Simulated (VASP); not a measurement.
# Ba2Al (Fm-3m) in VASP: a series of runs

The runs below take Ba2Al through single point, with PBE.

Everything below comes from runs of VASP 6.6.1. Logs are shortened: lines on timing, memory, paths and dates and some standing lists are left out, and cuts for length are marked.

### 1 The cell of the first run

It takes space group Fm-3m (No. 225, cubic). The conventional cell has a = 8.320 Å, b = 8.320 Å, c = 8.320 Å, α = 90.00°, β = 90.00°, γ = 90.00°. Within 4.7 Å of Ba (site symmetry -43m) lie 4 Al at 3.60 Å and 6 Ba at 4.16 Å. Al (site symmetry m-3m) has 8 Ba at 3.60 Å within 4.7 Å.

### 2 Single point, PBE

INCAR reads:

```
ALGO = Normal
EDIFF = 1E-6
ENCUT = 500
GGA = PE
GGA_COMPAT = False
ISIF = 2
ISMEAR = 0
LASPH = True
LCHARG = True
LELF = True
LREAL = False
LVHAR = True
LWAVE = False
NBANDS = 18
NELM = 120
PREC = Accurate
SIGMA = 0.1
```

KPOINTS reads:

```
k-points
0
Gamma
  10 10 10
```

POSCAR reads:

```
Ba2Al
1.0
    0.0000000000      4.1597649495      4.1597649495
    4.1597649495      0.0000000000      4.1597649495
    4.1597649495      4.1597649495      0.0000000000
Ba Al
2 1
Direct
    0.2500000000      0.2500000000      0.2500000000
    0.7500000000      0.7500000000      0.7500000000
    0.0000000000      0.0000000000      0.0000000000
```

Potentials or basis: VASP PAW PBE potentials, release 64 (Ba_sv, Al).

The run is started by

```
cat potpaw_PBE.64/Ba_sv/POTCAR potpaw_PBE.64/Al/POTCAR > POTCAR
mpirun -np 1 vasp_std > vasp.out
```

OUTCAR:

```text
EDIFF = 1E-6
   ENCUT = 500
   GGA = PE
   ISIF = 2
   ISMEAR = 0
   LASPH = True
   LREAL = False
   NELM = 120
   PREC = Accurate

 ion  position               nearest neighbor table
   1  0.250  0.250  0.250-   3 3.60   3 3.60   3 3.60   3 3.60   2 4.16   2 4.16   2 4.16   2 4.16
                             2 4.16   2 4.16
   2  0.750  0.750  0.750-   3 3.60   3 3.60   3 3.60   3 3.60   1 4.16   1 4.16   1 4.16   1 4.16
                             1 4.16   1 4.16
   3  0.000  0.000  0.000-   2 3.60   2 3.60   2 3.60   1 3.60   1 3.60   1 3.60   2 3.60   1 3.60

  LATTYP: Found a face centered cubic cell.
 ALAT       =     8.3195298990

  Lattice vectors:

 A1 = (   0.0000000000,   4.1597649495,   4.1597649495)
 A2 = (   4.1597649495,   0.0000000000,   4.1597649495)
 A3 = (   4.1597649495,   4.1597649495,   0.0000000000)

Analysis of symmetry for initial positions (statically):
=====================================================================
 Subroutine PRICEL returns:
 Original cell was already a primitive cell.

 Routine SETGRP: Setting up the symmetry group for a
 face centered cubic supercell.

 Subroutine GETGRP returns: Found 48 space group operations
 (whereof 48 operations were pure point group operations)
 out of a pool of 48 trial point group operations.

The static configuration has the point symmetry O_h .

Analysis of symmetry for dynamics (positions and initial velocities):
=====================================================================
 Subroutine PRICEL returns:
 Original cell was already a primitive cell.

 Routine SETGRP: Setting up the symmetry group for a
 face centered cubic supercell.

 Subroutine GETGRP returns: Found 48 space group operations
 (whereof 48 operations were pure point group operations)
 out of a pool of 48 trial point group operations.

The dynamic configuration has the point symmetry O_h .

 Subroutine INISYM returns: Found 48 space group operations
 (whereof 48 operations are pure point group operations),
 and found     1 'primitive' translations

----------------------------------------------------------------------------------------

                                     Primitive cell

  volume of cell :     143.9582

  direct lattice vectors                    reciprocal lattice vectors
     0.000000000  4.159764950  4.159764950    -0.120199099  0.120199099  0.120199099
     4.159764950  0.000000000  4.159764950     0.120199099 -0.120199099  0.120199099
     4.159764950  4.159764950  0.000000000     0.120199099  0.120199099 -0.120199099

  length of vectors
     5.882796008  5.882796008  5.882796008     0.208190947  0.208190947  0.208190947

  position of ions in fractional coordinates (direct lattice)
     0.250000000  0.250000000  0.250000000
     0.750000000  0.750000000  0.750000000
     0.000000000  0.000000000  0.000000000

  ion indices of the primitive-cell ions
   primitive index   ion index
                 1           1
                 2           2
                 3           3

----------------------------------------------------------------------------------------

 KPOINTS: k-points

Automatic generation of k-mesh.
 Grid dimensions read from file:
 generate k-points for:   10   10   10

 Generating k-lattice:

  Cartesian coordinates                     Fractional coordinates (reciprocal lattice)
    -0.012019910  0.012019910  0.012019910     0.100000000  0.000000000  0.000000000
     0.012019910 -0.012019910  0.012019910     0.000000000  0.100000000  0.000000000
     0.012019910  0.012019910 -0.012019910     0.000000000  0.000000000  0.100000000

  Length of vectors
     0.020819095  0.020819095  0.020819095

  Shift w.r.t. Gamma in fractional coordinates (k-lattice)
     0.000000000  0.000000000  0.000000000

 Subroutine IBZKPT returns following result:
 ===========================================

 Found     47 irreducible k-points:

 Following reciprocal coordinates:
            Coordinates               Weight
  0.000000  0.000000  0.000000      1.000000
  0.100000  0.000000  0.000000      8.000000
  0.200000  0.000000  0.000000      8.000000
  0.300000  0.000000  0.000000      8.000000
  0.400000  0.000000  0.000000      8.000000
  0.500000  0.000000  0.000000      4.000000
[... 16 lines left out ...]
  0.300000  0.300000  0.000000      6.000000
  0.400000  0.300000  0.000000     24.000000
 [... further k-points ...]
   k-points           NKPTS =     47   k-points in BZ     NKDIM =     47   number of bands    NBANDS=     18
   number of dos      NEDOS =    301   number of ions     NIONS =      3
   total plane-waves  NPLWV = 110592
   dimension x,y,z NGX =    48 NGY =   48 NGZ =   48
   dimension x,y,z NGXF=    96 NGYF=   96 NGZF=   96
   ions per type =               2   1
   NGX,Y,Z   is equivalent  to a cutoff of  13.56, 13.56, 13.56 a.u.
   NGXF,Y,Z  is equivalent  to a cutoff of  27.13, 27.13, 27.13 a.u.
 SYSTEM =  unknown system
   PREC   = accura    normal or accurate (medium, high low for compatibility)
   ISTART =      0    job   : 0-new  1-cont  2-samecut
   ICHARG =      2    charge: 1-file 2-atom 10-const
   ISPIN  =      1    spin polarized calculation?
   LNONCOLLINEAR =      F non collinear calculations
   LSORBIT =      F    spin-orbit coupling
   LASPH  =      T    aspherical Exc in radial PAW
   ENCUT  =  500.0 eV  36.75 Ry    6.06 a.u.  10.73 10.73 10.73*2*pi/ulx,y,z
   NELM   =    120;   NELMIN=  2; NELMDL= -5     # of ELM steps
   EDIFF  = 0.1E-05   stopping-criterion for ELM
   LREAL  =      F    real-space projection
   EDIFFG = 0.1E-04   stopping-criterion for IOM
   NSW    =      0    number of steps for IOM
   IBRION =     -1    ionic relax: 0-MD 1-quasi-New 2-CG
   NFREE  =      0    steps in history (QN), initial steepest desc. (CG)
   ISIF   =      2    stress and relaxation
   ISYM   =      2    0-nonsym 1-usesym 2-fastsym
   POTIM  = 0.5000    time-step for ionic-motion
   TEBEG  =    0.0;   TEEND  =   0.0 temperature during run
   PSTRESS=    0.0 pullay stress
   NELECT =      23.0000    total number of electrons
   NUPDOWN=      -1.0000    fix difference up-down
   EMIN   =  10.00;   EMAX   =-10.00  energy-range for DOS
   EFERMI =   0.00;   METHOD = LEGACY
   ISMEAR =     0;   SIGMA  =   0.10  broadening in eV -4-tet -1-fermi 0-gaus
   EFERMI_NEDOS =   21; number of points for ismear=-14 and -15
   IALGO  =     38    algorithm
   IMIX   =      4    mixing-type and parameters
     AMIX     =   0.40;   BMIX     =  1.00
     AMIX_MAG =   1.60;   BMIX_MAG =  1.00
  volume/ion in A,a.u.               =      47.99       323.83
  Fermi-wavevector in a.u.,A,eV,Ry     =   0.888325  1.678691 10.736652  0.789122
  Thomas-Fermi vector in A             =   2.009740
   LORBIT       =      0    0 simple, 1 ext, 2 COOP (PROOUT), +10 PAW based schemes
   GGA     = PE    functional components
   LHFCALC =     F    Hartree Fock is set to
   AEXX    =    0.0000 exact exchange contribution
   IVDW    =     0    specifies the selected vdW correction
   LEPSILON=     F    determine dielectric tensor
   LRPA    =     F    only Hartree local field effects (RPA)
 non-spin polarized calculation
 Gauss-broadening in eV      SIGMA  =   0.10
  energy-cutoff  :      500.00
  volume of cell :      143.96
 maximum number of plane-waves:      3695
 NGX is ok and might be reduce to    48

 number of electron      22.9999999 magnetization

 Free energy of the ion-electron system (eV)
  ---------------------------------------------------
  ext. energy  EPLUGINS =         0.00000000
  ---------------------------------------------------
  free energy    TOTEN  =        -7.49487412 eV

  energy without entropy =       -7.47587537  energy(sigma->0) =       -7.48537475

 E-fermi :   2.0108     XC(G=0):  -7.6596

 val. band max:        1.9757764031   @ k =  -0.4000   0.2000   0.1000
 cond. band min:       2.0310941382   @ k =   0.5000   0.2000   0.0000
 fundamental gap:      0.0553177352
 Fermi energy:         2.0107843924

 k-point     1 :       0.0000    0.0000    0.0000
  band No.  band energies     occupation
      1     -26.5550      2.00000
      2     -26.4573      2.00000
      3     -11.8882      2.00000
      4     -11.8882      2.00000
      5     -11.8882      2.00000
      6     -11.5429      2.00000
[... 10 lines left out ...]
     17       6.3717      0.00000
     18       6.3731      0.00000

 k-point     2 :       0.1000    0.0000    0.0000
  band No.  band energies     occupation
      1     -26.5526      2.00000
      2     -26.4596      2.00000
      3     -11.8831      2.00000
      4     -11.8808      2.00000
      5     -11.8808      2.00000
      6     -11.5562      2.00000
[... 10 lines left out ...]
     17       6.0637      0.00000
     18       6.0637      0.00000

 k-point     3 :       0.2000    0.0000    0.0000
  band No.  band energies     occupation
      1     -26.5455      2.00000
      2     -26.4664      2.00000
      3     -11.8676      2.00000
      4     -11.8592      2.00000
      5     -11.8592      2.00000
      6     -11.5929      2.00000
[... 10 lines left out ...]
     17       5.5475      0.00000
     18       5.5476      0.00000

 k-point     4 :       0.3000    0.0000    0.0000
  band No.  band energies     occupation
      1     -26.5345      2.00000
      2     -26.4770      2.00000
      3     -11.8417      2.00000
      4     -11.8247      2.00000
      5     -11.8247      2.00000
      6     -11.6447      2.00000
[... 375 lines left out ...]
      4     -11.7720      2.00000
      5     -11.7576      2.00000
      6     -11.7141      2.00000
[... 10 lines left out ...]
     17       4.8632      0.00000
     18       5.2505      0.00000

 k-point    23 :       0.3000    0.3000    0.0000
  band No.  band energies     occupation
      1     -26.5331      2.00000
      2     -26.4780      2.00000
      3     -11.9343      2.00000
      4     -11.9343      2.00000
      5     -11.8789      2.00000
      6     -11.6082      2.00000
[... 10 lines left out ...]
     17       4.7029      0.00000
     18       5.3724      0.00000

 k-point    24 :       0.4000    0.3000    0.0000
  band No.  band energies     occupation
      1     -26.5268      2.00000
      2     -26.4840      2.00000
      3     -11.9441      2.00000
      4     -11.9348      2.00000
      5     -11.9345      2.00000
      6     -11.5481      2.00000
[... 10 lines left out ...]
     17       4.5584      0.00000
     18       5.7015      0.00000

 [... further k-points ...]
[... 5 lines left out ...]
  --------------------------------------------------------------------------------------
  -------------------------------------------------------------------------------------
  Total        0.2150209      0.2150209      0.2150209      0.0000000     -0.0000000      0.0000000
  in kB        2.3930668      2.3930668      2.3930668      0.0000000     -0.0000000      0.0000000
  external PRESSURE =       2.3930668 kB  Pullay stress =       0.0000000 kB

 VOLUME and BASIS-vectors are now :
 -----------------------------------------------------------------------------
  energy-cutoff  :      500.00
  volume of cell :      143.96
      direct lattice vectors                 reciprocal lattice vectors
     0.000000000  4.159764950  4.159764950    -0.120199099  0.120199099  0.120199099
     4.159764950  0.000000000  4.159764950     0.120199099 -0.120199099  0.120199099
     4.159764950  4.159764950  0.000000000     0.120199099  0.120199099 -0.120199099

 POSITION                                       TOTAL-FORCE (eV/Angst)
 -----------------------------------------------------------------------------------
      2.07988      2.07988      2.07988        -0.000000      0.000000     -0.000000
      6.23965      6.23965      6.23965         0.000000     -0.000000      0.000000
      0.00000      0.00000      0.00000         0.000000     -0.000000      0.000000
 -----------------------------------------------------------------------------------
    total drift:                               -0.000000     -0.000000      0.000000

  FREE ENERGIE OF THE ION-ELECTRON SYSTEM (eV)
  ---------------------------------------------------
  free  energy   TOTEN  =        -7.4948741236 eV

  energy  without entropy=       -7.4758753741  energy(sigma->0) =       -7.48537475
```

Wall time 91 s (1 thread of Intel Xeon 8481C, shared host); peak memory 0.37 GiB.

What came out:

| Property | Result |
| --- | --- |
| Free energy | -7.4949 eV |
| Pressure | 0.2 GPa |
| Band gap on the k mesh | zero (an odd number of electrons rules out a gap without spin polarisation) |

Levels at points of the mesh, in eV from the Fermi level:
| k point | band 10 | band 11 | band 12 | band 13 | band 14 | band 15 |
| --- | --- | --- | --- | --- | --- | --- |
| (0.00, 0.00, 0.00) | -0.88 | -0.88 | -0.88 | 0.39 | 0.39 | 1.11 |
| (0.50, 0.00, 0.00) | -1.13 | -0.17 | -0.17 | 1.42 | 1.42 | 1.75 |
| (0.50, 0.50, 0.00) | -1.57 | 0.03 | 0.47 | 0.47 | 0.74 | 1.08 |

Caveat: spin-orbit coupling is left out, which moves the levels of the heavy elements.

### 3 Single point, PBE

This run uses another cell than the first one, of 29.48 Å³/atom.

INCAR reads:

```
PREC     = Accurate       # precision mode
ENCUT    = 500            # plane-wave cutoff, eV
EDIFF    = 1E-6           # SCF threshold, eV
ISMEAR   = 0              # smearing method
SIGMA    = 0.1            # smearing width, eV
LREAL    = F              # projectors in reciprocal space
LASPH    = T              # aspherical terms in the spheres
NELM     = 120            # most SCF steps
ALGO     = Normal         # electronic algorithm
ISIF     = 2              # what is computed and relaxed
LWAVE    = F              # write WAVECAR
LCHARG   = T              # write CHGCAR
GGA      = PE             # functional
LELF     = T              # ELF
LVHAR    = T            
NBANDS   = 18             # bands
GGA_COMPAT= F
```

KPOINTS reads:

```
regular mesh
0
Gamma
  4 4 4
```

POSCAR reads:

```
Ba2Al
1.0
    0.0000000000      3.5363673868      3.5363673868
    3.5363673868      0.0000000000      3.5363673868
    3.5363673868      3.5363673868      0.0000000000
Ba Al
2 1
Direct
    0.2500000000      0.2500000000      0.2500000000
    0.7500000000      0.7500000000      0.7500000000
    0.0000000000      0.0000000000      0.0000000000
```

Potentials or basis: VASP PAW PBE potentials, release 64 (Ba_sv, Al).

The run is started by

```
cat potpaw_PBE.64/Ba_sv/POTCAR potpaw_PBE.64/Al/POTCAR > POTCAR
mpirun -np 1 vasp_std > vasp.out
```

OUTCAR:

```text
PREC = Accurate
   ENCUT = 500
   EDIFF = 1E-6
   ISMEAR = 0
   LREAL = F
   LASPH = T
   NELM = 120
   ISIF = 2
   GGA = PE

 ion  position               nearest neighbor table
   1  0.250  0.250  0.250-   3 3.06   3 3.06   3 3.06   3 3.06   2 3.54   2 3.54   2 3.54   2 3.54
                             2 3.54   2 3.54
   2  0.750  0.750  0.750-   3 3.06   3 3.06   3 3.06   3 3.06   1 3.54   1 3.54   1 3.54   1 3.54
                             1 3.54   1 3.54
   3  0.000  0.000  0.000-   2 3.06   2 3.06   2 3.06   1 3.06   1 3.06   1 3.06   2 3.06   1 3.06

[... 345 lines left out ...]
  FORCE on cell =-STRESS in cart. coord.  units (eV):
  Direction    XX          YY          ZZ          XY          YZ          ZX
  --------------------------------------------------------------------------------------
  -------------------------------------------------------------------------------------
  Total       10.4395990     10.4395990     10.4395990      0.0000000      0.0000000      0.0000000
  in kB      189.1003251    189.1003251    189.1003251      0.0000000      0.0000000      0.0000000
  external PRESSURE =     189.1003251 kB  Pullay stress =       0.0000000 kB

 VOLUME and BASIS-vectors are now :
 -----------------------------------------------------------------------------
  energy-cutoff  :      500.00
  volume of cell :       88.45
      direct lattice vectors                 reciprocal lattice vectors
     0.000000000  3.536367387  3.536367387    -0.141388025  0.141388025  0.141388025
     3.536367387  0.000000000  3.536367387     0.141388025 -0.141388025  0.141388025
     3.536367387  3.536367387  0.000000000     0.141388025  0.141388025 -0.141388025

 POSITION                                       TOTAL-FORCE (eV/Angst)
 -----------------------------------------------------------------------------------
      1.76818      1.76818      1.76818         0.000000      0.000000      0.000000
      5.30455      5.30455      5.30455        -0.000000     -0.000000      0.000000
      0.00000      0.00000      0.00000        -0.000000     -0.000000     -0.000000
 -----------------------------------------------------------------------------------
    total drift:                                0.000000      0.000000      0.000000

  FREE ENERGIE OF THE ION-ELECTRON SYSTEM (eV)
  ---------------------------------------------------
  free  energy   TOTEN  =        -5.1973454901 eV

  energy  without entropy=       -5.1759288651  energy(sigma->0) =       -5.18663718
```

OSZICAR:

```text
N       E                     dE             d eps       ncg     rms          rms(c)
DAV:   1     0.143287547579E+03    0.14329E+03   -0.95912E+03   288   0.102E+03
DAV:   2     0.258933184408E+01   -0.14070E+03   -0.13828E+03   404   0.212E+02
DAV:   3    -0.536976770500E+01   -0.79591E+01   -0.78613E+01   362   0.505E+01
DAV:   4    -0.564389568387E+01   -0.27413E+00   -0.27396E+00   460   0.748E+00
DAV:   5    -0.564494863273E+01   -0.10529E-02   -0.10528E-02   370   0.533E-01    0.849E+00
DAV:   6    -0.526794998411E+01    0.37700E+00   -0.73261E-01   324   0.330E+00    0.494E+00
DAV:   7    -0.520143915509E+01    0.66511E-01   -0.38655E-01   412   0.263E+00    0.908E-01
DAV:   8    -0.519762005467E+01    0.38191E-02   -0.43421E-02   324   0.763E-01    0.225E-01
DAV:   9    -0.519739502898E+01    0.22503E-03   -0.52309E-03   344   0.265E-01    0.821E-02
DAV:  10    -0.519735079938E+01    0.44230E-04   -0.51220E-04   380   0.118E-01    0.302E-02
DAV:  11    -0.519734893191E+01    0.18675E-05   -0.53127E-05   374   0.408E-02    0.117E-02
DAV:  12    -0.519734530912E+01    0.36228E-05   -0.15325E-05   342   0.201E-02    0.315E-03
DAV:  13    -0.519734549005E+01   -0.18093E-06   -0.61203E-07   204   0.433E-03
   1 F= -.51973455E+01 E0= -.51866372E+01  d E =-.214166E-01
```

Wall time 15 s (1 thread of Intel Xeon 8481C, shared host); peak memory 0.2 GiB.

Results:

* Free energy: -5.1973 eV
* Pressure: 18.9 GPa
* Band gap on the k mesh: zero (an odd number of electrons rules out a gap without spin polarisation)

Caveat: the k points lie up to 0.38 Å⁻¹ apart, too coarse for converged energies and pressures of a metal; spin-orbit coupling is left out, which moves the levels of the heavy elements.

The gap in the log of VASP goes by the Fermi energy; the results here count the filled bands.